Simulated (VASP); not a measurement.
# AlRu (R-3m) in VASP: a series of runs

The runs below take AlRu through single point, with r2SCAN.

All numbers are computed with VASP 6.6.1; they aren't measurements. Logs are shortened: lines on timing, memory, paths and dates and some standing lists are left out, and cuts for length are marked.

## 1. The cell of the first run

The structure is trigonal, space group R-3m (No. 166). Conventional cell: a = 5.330 Å, b = 5.330 Å, c = 3.264 Å, α = 90.00°, β = 90.00°, γ = 120.00°. Al (site symmetry -3m) has 2 Ru at 1.63 Å within 2.2 Å. Within 2.2 Å of Ru (site symmetry -3m) lie 2 Al at 1.63 Å.

## 2. Single point, r2SCAN

Input file POSCAR:

```
AlRu
1.0
    3.1409831774     -0.6281966355     -0.6281966355
   -0.6281966355      3.1409831774     -0.6281966355
   -0.6281966355     -0.6281966355      3.1409831774
Al Ru
1 1
Direct
    0.0000000000      0.0000000000      0.0000000000
    0.5000000000      0.5000000000      0.5000000000
```

Input file INCAR.step1:

```
SYSTEM = AlRu
PREC     = Accurate       ! precision mode
ENCUT    = 520            ! plane-wave cutoff, eV
ISMEAR   = 0              ! smearing method
SIGMA    = 0.15           ! smearing width, eV
LREAL    = .FALSE.        ! projectors in reciprocal space
LASPH    = .TRUE.         ! aspherical terms in the spheres
NELM     = 80             ! most SCF steps
NBANDS   = 16             ! bands
GGA      = PE             ! functional
ALGO     = Normal         ! electronic algorithm
EDIFF    = 1E-4           ! SCF threshold, eV
LWAVE    = .TRUE.         ! write WAVECAR
LCHARG   = .FALSE.        ! write CHGCAR
```

Input file INCAR.step2:

```
SYSTEM = AlRu
PREC     = Accurate       ! precision mode
ENCUT    = 520            ! plane-wave cutoff, eV
EDIFF    = 1E-6           ! SCF threshold, eV
ISMEAR   = 0              ! smearing method
SIGMA    = 0.15           ! smearing width, eV
LREAL    = .FALSE.        ! projectors in reciprocal space
LASPH    = .TRUE.         ! aspherical terms in the spheres
NELM     = 80             ! most SCF steps
ALGO     = Normal         ! electronic algorithm
ISIF     = 2              ! what is computed and relaxed
LWAVE    = .FALSE.        ! write WAVECAR
LCHARG   = .FALSE.        ! write CHGCAR
METAGGA  = R2SCAN         ! meta-GGA
LMIXTAU  = .TRUE.       
NBANDS   = 16             ! bands
ISTART   = 1
```

Input file KPOINTS:

```
regular mesh
0
G
  22 22 22
  0 0 0
```

Potentials or basis: VASP PAW PBE potentials, release 64 (Al, Ru_pv).

Launch:

```sh
> cat potpaw_PBE.64/Al/POTCAR potpaw_PBE.64/Ru_pv/POTCAR > POTCAR
> cp INCAR.step1 INCAR
> mpirun -np 1 vasp_std > vasp.out
> cp INCAR.step2 INCAR
> mpirun -np 1 vasp_std > vasp.out
```

OUTCAR:

```text
SYSTEM = AlRu
   PREC = Accurate
   ENCUT = 520
   EDIFF = 1E-6
   ISMEAR = 0
   LREAL = .FALSE.
   LASPH = .TRUE.
   NELM = 80
   ISIF = 2
   METAGGA = R2SCAN
   ISTART = 1

 ion  position               nearest neighbor table
   1  0.000  0.000  0.000-   2 1.63   2 1.63   2 3.13   2 3.13   2 3.13   2 3.13   2 3.13   2 3.13

   2  0.500  0.500  0.500-   1 1.63   1 1.63   1 3.13   1 3.13   1 3.13   1 3.13   1 3.13   1 3.13

 -----------------------------------------------------------------------------
|                                                                             |
|           W    W    AA    RRRRR   N    N  II  N    N   GGGG   !!!           |
|           W    W   A  A   R    R  NN   N  II  NN   N  G    G  !!!           |
|           W    W  A    A  R    R  N N  N  II  N N  N  G       !!!           |
|           W WW W  AAAAAA  RRRRR   N  N N  II  N  N N  G  GGG   !            |
|           WW  WW  A    A  R   R   N   NN  II  N   NN  G    G                |
|           W    W  A    A  R    R  N    N  II  N    N   GGGG   !!!           |
|                                                                             |
|     The distance between some ions is very small. Please check the          |
|     nearest-neighbor list in the OUTCAR file.                               |
|     I HOPE YOU KNOW WHAT YOU ARE DOING!                                     |
|                                                                             |
 -----------------------------------------------------------------------------

  LATTYP: Found a body centered cubic cell.
 ALAT       =     3.7691798129

  Lattice vectors:

 A1 = (   3.1409831774,  -0.6281966355,  -0.6281966355)
 A2 = (  -0.6281966355,   3.1409831774,  -0.6281966355)
 A3 = (  -0.6281966355,  -0.6281966355,   3.1409831774)

Analysis of symmetry for initial positions (statically):
=====================================================================
 Subroutine PRICEL returns:
 Original cell was already a primitive cell.

 Routine SETGRP: Setting up the symmetry group for a
 body centered cubic supercell.

 Subroutine GETGRP returns: Found 12 space group operations
 (whereof 12 operations were pure point group operations)
 out of a pool of 48 trial point group operations.

The static configuration has the point symmetry D_3d.

Analysis of symmetry for dynamics (positions and initial velocities):
=====================================================================
 Subroutine PRICEL returns:
 Original cell was already a primitive cell.

 Routine SETGRP: Setting up the symmetry group for a
 body centered cubic supercell.

 Subroutine GETGRP returns: Found 12 space group operations
 (whereof 12 operations were pure point group operations)
 out of a pool of 48 trial point group operations.

The dynamic configuration has the point symmetry D_3d.

 Subroutine INISYM returns: Found 12 space group operations
 (whereof 12 operations are pure point group operations),
 and found     1 'primitive' translations

----------------------------------------------------------------------------------------

                                     Primitive cell

  volume of cell :      26.7738

  direct lattice vectors                    reciprocal lattice vectors
     3.140983177 -0.628196636 -0.628196636     0.353746279  0.088436570  0.088436570
    -0.628196636  3.140983177 -0.628196636     0.088436570  0.353746279  0.088436570
    -0.628196636 -0.628196636  3.140983177     0.088436570  0.088436570  0.353746279

  length of vectors
     3.264205469  3.264205469  3.264205469     0.375204589  0.375204589  0.375204589

  position of ions in fractional coordinates (direct lattice)
     0.000000000  0.000000000  0.000000000
     0.500000000  0.500000000  0.500000000

  ion indices of the primitive-cell ions
   primitive index   ion index
                 1           1
                 2           2

----------------------------------------------------------------------------------------

 KPOINTS: regular mesh

Automatic generation of k-mesh.
 Grid dimensions read from file:
 generate k-points for:   22   22   22

 Generating k-lattice:

  Cartesian coordinates                     Fractional coordinates (reciprocal lattice)
     0.016079376  0.004019844  0.004019844     0.045454545 -0.000000000  0.000000000
     0.004019844  0.016079376  0.004019844    -0.000000000  0.045454545  0.000000000
     0.004019844  0.004019844  0.016079376     0.000000000  0.000000000  0.045454545

  Length of vectors
     0.017054754  0.017054754  0.017054754

  Shift w.r.t. Gamma in fractional coordinates (k-lattice)
     0.000000000  0.000000000  0.000000000

 Subroutine IBZKPT returns following result:
 ===========================================

 Found   1024 irreducible k-points:

 Following reciprocal coordinates:
            Coordinates               Weight
  0.000000  0.000000  0.000000      1.000000
  0.045455 -0.000000 -0.000000      6.000000
  0.045455  0.000000 -0.045455      6.000000
  0.090909 -0.000000 -0.000000      6.000000
  0.090909  0.000000 -0.090909      6.000000
  0.136364 -0.000000 -0.000000      6.000000
[... 16 lines left out ...]
  0.500000 -0.000000  0.500000      3.000000
  0.045455  0.045455  0.000000      6.000000
 [... further k-points ...]
   k-points           NKPTS =   1024   k-points in BZ     NKDIM =   1024   number of bands    NBANDS=     16
   number of dos      NEDOS =    301   number of ions     NIONS =      2
   total plane-waves  NPLWV =  13824
   dimension x,y,z NGX =    24 NGY =   24 NGZ =   24
   dimension x,y,z NGXF=    48 NGYF=   48 NGZF=   48
   ions per type =               1   1
   NGX,Y,Z   is equivalent  to a cutoff of  12.22, 12.22, 12.22 a.u.
   NGXF,Y,Z  is equivalent  to a cutoff of  24.45, 24.45, 24.45 a.u.
 SYSTEM =  AlRu
   PREC   = accura    normal or accurate (medium, high low for compatibility)
   ISTART =      1    job   : 0-new  1-cont  2-samecut
   ICHARG =      0    charge: 1-file 2-atom 10-const
   ISPIN  =      1    spin polarized calculation?
   LNONCOLLINEAR =      F non collinear calculations
   LSORBIT =      F    spin-orbit coupling
   LASPH  =      T    aspherical Exc in radial PAW
   ENCUT  =  520.0 eV  38.22 Ry    6.18 a.u.   6.07  6.07  6.07*2*pi/ulx,y,z
   NELM   =     80;   NELMIN=  2; NELMDL=  0     # of ELM steps
   EDIFF  = 0.1E-05   stopping-criterion for ELM
   LREAL  =      F    real-space projection
   EDIFFG = 0.1E-04   stopping-criterion for IOM
   NSW    =      0    number of steps for IOM
   IBRION =     -1    ionic relax: 0-MD 1-quasi-New 2-CG
   NFREE  =      0    steps in history (QN), initial steepest desc. (CG)
   ISIF   =      2    stress and relaxation
   ISYM   =      2    0-nonsym 1-usesym 2-fastsym
   POTIM  = 0.5000    time-step for ionic-motion
   TEBEG  =    0.0;   TEEND  =   0.0 temperature during run
   PSTRESS=    0.0 pullay stress
   NELECT =      17.0000    total number of electrons
   NUPDOWN=      -1.0000    fix difference up-down
   EMIN   =  10.00;   EMAX   =-10.00  energy-range for DOS
   EFERMI =   0.00;   METHOD = LEGACY
   ISMEAR =     0;   SIGMA  =   0.15  broadening in eV -4-tet -1-fermi 0-gaus
   EFERMI_NEDOS =   21; number of points for ismear=-14 and -15
   IALGO  =     38    algorithm
   IMIX   =      4    mixing-type and parameters
     AMIX     =   0.40;   BMIX     =  1.00
     AMIX_MAG =   1.60;   BMIX_MAG =  1.00
  volume/ion in A,a.u.               =      13.39        90.34
  Fermi-wavevector in a.u.,A,eV,Ry     =   1.407087  2.659009 26.938090  1.979894
  Thomas-Fermi vector in A             =   2.529382
   LORBIT       =      0    0 simple, 1 ext, 2 COOP (PROOUT), +10 PAW based schemes
   METAGGA = R2SCAN    functional components
   LHFCALC =     F    Hartree Fock is set to
   AEXX    =    0.0000 exact exchange contribution
   IVDW    =     0    specifies the selected vdW correction
   LEPSILON=     F    determine dielectric tensor
   LRPA    =     F    only Hartree local field effects (RPA)
 non-spin polarized calculation
 Gauss-broadening in eV      SIGMA  =   0.15
  energy-cutoff  :      520.00
  volume of cell :       26.77
 maximum number of plane-waves:       736
   NGX = 13   NGY = 13   NGZ = 13

 number of electron      16.9999994 magnetization

 Free energy of the ion-electron system (eV)
  ---------------------------------------------------
  ext. energy  EPLUGINS =         0.00000000
  ---------------------------------------------------
  free energy    TOTEN  =       -17.92415458 eV

  energy without entropy =      -17.91455926  energy(sigma->0) =      -17.91935692

 E-fermi :  10.2502     XC(G=0): -13.0539

 val. band max:       10.2486569777   @ k =   0.4091  -0.0909  -0.1818
 cond. band min:      10.2523670555   @ k =   0.2727   0.2273   0.1818
 fundamental gap:      0.0037100778
 Fermi energy:        10.2501583432

 k-point     1 :       0.0000    0.0000    0.0000
  band No.  band energies     occupation
      1     -34.1315      2.00000
      2     -32.5945      2.00000
      3     -32.5945      2.00000
      4       1.2516      2.00000
      5       6.2825      2.00000
      6       6.2825      2.00000
[... 8 lines left out ...]
     15      24.4497      0.00000
     16      24.4629      0.00000

 k-point     2 :       0.0455   -0.0000   -0.0000
  band No.  band energies     occupation
      1     -34.1438      2.00000
      2     -32.5966      2.00000
      3     -32.5951      2.00000
      4       1.3064      2.00000
      5       6.2561      2.00000
      6       6.2818      2.00000
[... 8 lines left out ...]
     15      24.1493      0.00000
     16      24.7427      0.00000

 k-point     3 :       0.0455    0.0000   -0.0455
  band No.  band energies     occupation
      1     -34.1318      2.00000
      2     -32.5972      2.00000
      3     -32.5951      2.00000
      4       1.3031      2.00000
      5       6.2726      2.00000
      6       6.3001      2.00000
[... 8 lines left out ...]
     15      24.7311      0.00000
     16      25.0770      0.00000
[... 362 lines left out ...]
 k-point    23 :       0.5000   -0.0000    0.5000
  band No.  band energies     occupation
      1     -34.1460      2.00000
      2     -32.7268      2.00000
      3     -32.6255      2.00000
      4       4.3641      2.00000
      5       6.1181      2.00000
      6       6.8815      2.00000
[... 8 lines left out ...]
     15      24.8682      0.00000
     16      26.8340      0.00000

 k-point    24 :       0.0455    0.0455    0.0000
  band No.  band energies     occupation
      1     -34.1794      2.00000
      2     -32.5988      2.00000
      3     -32.5978      2.00000
      4       1.4181      2.00000
      5       6.2057      2.00000
      6       6.2522      2.00000
[... 8 lines left out ...]
     15      23.8447      0.00000
     16      24.1224      0.00000

 [... further k-points ...]

------------------------ aborting loop because EDIFF is reached ----------------------------------------

  FORCE on cell =-STRESS in cart. coord.  units (eV):
  Direction    XX          YY          ZZ          XY          YZ          ZX
  --------------------------------------------------------------------------------------
  -------------------------------------------------------------------------------------
  Total       27.5299103     27.5299103     27.5299103     32.5528413     32.5528413     32.5528413
  in kB     1647.4217863   1647.4217863   1647.4217863   1947.9998067   1947.9998067   1947.9998067
  external PRESSURE =    1647.4217863 kB  Pullay stress =       0.0000000 kB

 VOLUME and BASIS-vectors are now :
 -----------------------------------------------------------------------------
  energy-cutoff  :      520.00
  volume of cell :       26.77
      direct lattice vectors                 reciprocal lattice vectors
     3.140983177 -0.628196636 -0.628196636     0.353746279  0.088436570  0.088436570
    -0.628196636  3.140983177 -0.628196636     0.088436570  0.353746279  0.088436570
    -0.628196636 -0.628196636  3.140983177     0.088436570  0.088436570  0.353746279

 POSITION                                       TOTAL-FORCE (eV/Angst)
 -----------------------------------------------------------------------------------
      0.00000      0.00000      0.00000        -0.000000     -0.000000     -0.000000
      0.94229      0.94229      0.94229         0.000000      0.000000      0.000000
 -----------------------------------------------------------------------------------
    total drift:                                0.000000     -0.000000     -0.000000

  FREE ENERGIE OF THE ION-ELECTRON SYSTEM (eV)
  ---------------------------------------------------
  free  energy   TOTEN  =       -17.9241545779 eV

  energy  without entropy=      -17.9145592577  energy(sigma->0) =      -17.91935692
```

Wall time 20 min (1 thread of Intel Xeon 8259CL, shared host); peak memory 0.51 GiB.

What came out:

```yaml
Free_energy: -17.9242 eV
Pressure: 164.7 GPa
Band_gap_on_the_k_mesh: zero (an odd number of electrons rules out a gap without spin polarisation)
```

Stress tensor (GPa, compression positive):
```
164.74 194.80 194.80
194.80 164.74 194.80
194.80 194.80 164.74
```

Caveat: atoms lie so close that the PAW spheres overlap strongly, which falsifies energies and pressures; the cell stands under pressure; the PAW data sets were made with another functional, which shifts forces and pressure a little.

## 3. Single point, r2SCAN

Input file POSCAR:

```
AlRu
1.0
    3.0914888663      0.5848762720      0.5848762720
    0.5848762720      3.0914888663      0.5848762720
    0.5848762720      0.5848762720      3.0914888663
Al Ru
1 1
Direct
    0.0000000000      0.0000000000      0.0000000000
    0.5000000000      0.5000000000      0.5000000000
```

Input file INCAR.step1:

```
PREC = Accurate
ENCUT = 520
ISMEAR = 0
SIGMA = 0.15
LREAL = False
LASPH = True
NELM = 100
NBANDS = 16
GGA = PE
ALGO = Normal
EDIFF = 1E-4
LWAVE = True
LCHARG = False
```

Input file INCAR.step2:

```
PREC = Accurate
ENCUT = 520
EDIFF = 1E-6
ISMEAR = 0
SIGMA = 0.15
LREAL = False
LASPH = True
NELM = 100
ALGO = Normal
ISIF = 2
LWAVE = False
LCHARG = True
METAGGA = R2SCAN
LMIXTAU = True
LELF = True
LVHAR = True
NBANDS = 16
ISTART = 1
```

Input file KPOINTS:

```
Automatic mesh
0
Gamma
  22 22 22
```

Potentials or basis: VASP PAW PBE potentials, release 64 (Al, Ru_pv).

Launch:

```sh
> cat potpaw_PBE.64/Al/POTCAR potpaw_PBE.64/Ru_pv/POTCAR > POTCAR
> cp INCAR.step1 INCAR
> mpirun -np 1 vasp_std > vasp.out
> cp INCAR.step2 INCAR
> mpirun -np 1 vasp_std > vasp.out
```

OUTCAR:

```text
PREC = Accurate
   ENCUT = 520
   EDIFF = 1E-6
   ISMEAR = 0
   LREAL = False
   LASPH = True
   NELM = 100
   ISIF = 2
   METAGGA = R2SCAN
   ISTART = 1

 ion  position               nearest neighbor table
   1  0.000  0.000  0.000-   2 2.39   2 2.39   2 2.39   2 2.39   2 2.39   2 2.39
   2  0.500  0.500  0.500-   1 2.39   1 2.39   1 2.39   1 2.39   1 2.39   1 2.39

  LATTYP: Found a trigonal (rhomboedric) cell.
 ALAT       =     3.2002287289
 COS(alpha) =     0.3865030675

  Lattice vectors:

[... 643 lines left out ...]
------------------------ aborting loop because EDIFF is reached ----------------------------------------

  FORCE on cell =-STRESS in cart. coord.  units (eV):
  Direction    XX          YY          ZZ          XY          YZ          ZX
  --------------------------------------------------------------------------------------
  -------------------------------------------------------------------------------------
  Total        3.5028804      3.5028804      3.5028804     -1.6749316     -1.6749316     -1.6749316
  in kB      209.6164300    209.6164300    209.6164300   -100.2298524   -100.2298524   -100.2298524
  external PRESSURE =     209.6164300 kB  Pullay stress =       0.0000000 kB

 VOLUME and BASIS-vectors are now :
 -----------------------------------------------------------------------------
  energy-cutoff  :      520.00
  volume of cell :       26.77
      direct lattice vectors                 reciprocal lattice vectors
     3.091488866  0.584876272  0.584876272     0.344187650 -0.054757126 -0.054757126
     0.584876272  3.091488866  0.584876272    -0.054757126  0.344187650 -0.054757126
     0.584876272  0.584876272  3.091488866    -0.054757126 -0.054757126  0.344187650

 POSITION                                       TOTAL-FORCE (eV/Angst)
 -----------------------------------------------------------------------------------
      0.00000      0.00000      0.00000        -0.000000     -0.000000     -0.000000
      2.13062      2.13062      2.13062         0.000000      0.000000      0.000000
 -----------------------------------------------------------------------------------
    total drift:                                0.000000      0.000000     -0.000000

  FREE ENERGIE OF THE ION-ELECTRON SYSTEM (eV)
  ---------------------------------------------------
  free  energy   TOTEN  =       -31.9292063774 eV

  energy  without entropy=      -31.9131251666  energy(sigma->0) =      -31.92116577
```

OSZICAR.step1:

```text
N       E                     dE             d eps       ncg     rms          rms(c)
DAV:   1     0.119212754516E+03    0.11921E+03   -0.91873E+03 33416   0.988E+02
DAV:   2    -0.110794275606E+02   -0.13029E+03   -0.12355E+03 39320   0.293E+02
DAV:   3    -0.129569641833E+02   -0.18775E+01   -0.18723E+01 41000   0.370E+01
DAV:   4    -0.129716574400E+02   -0.14693E-01   -0.14673E-01 41696   0.340E+00
DAV:   5    -0.129718831620E+02   -0.22572E-03   -0.22524E-03 39504   0.405E-01    0.119E+01
DAV:   6    -0.126732105626E+02    0.29867E+00   -0.11467E+00 36472   0.115E+01    0.291E+00
DAV:   7    -0.126447525469E+02    0.28458E-01   -0.96743E-02 34792   0.339E+00    0.263E+00
DAV:   8    -0.126399769431E+02    0.47756E-02   -0.73876E-03 39232   0.652E-01    0.189E-01
DAV:   9    -0.126399701491E+02    0.67940E-05   -0.15901E-04 41240   0.108E-01
   1 F= -.12639970E+02 E0= -.12631009E+02  d E =-.179232E-01
```

It took 9 min on 1 thread of Intel Xeon 8259CL, shared host; peak memory 0.51 GiB.

What came out:

```yaml
Free_energy: -31.9292 eV
Pressure: 21.0 GPa
Band_gap_on_the_k_mesh: zero (an odd number of electrons rules out a gap without spin polarisation)
```

Caveat: the cell stands under pressure; the PAW data sets were made with another functional, which shifts forces and pressure a little.
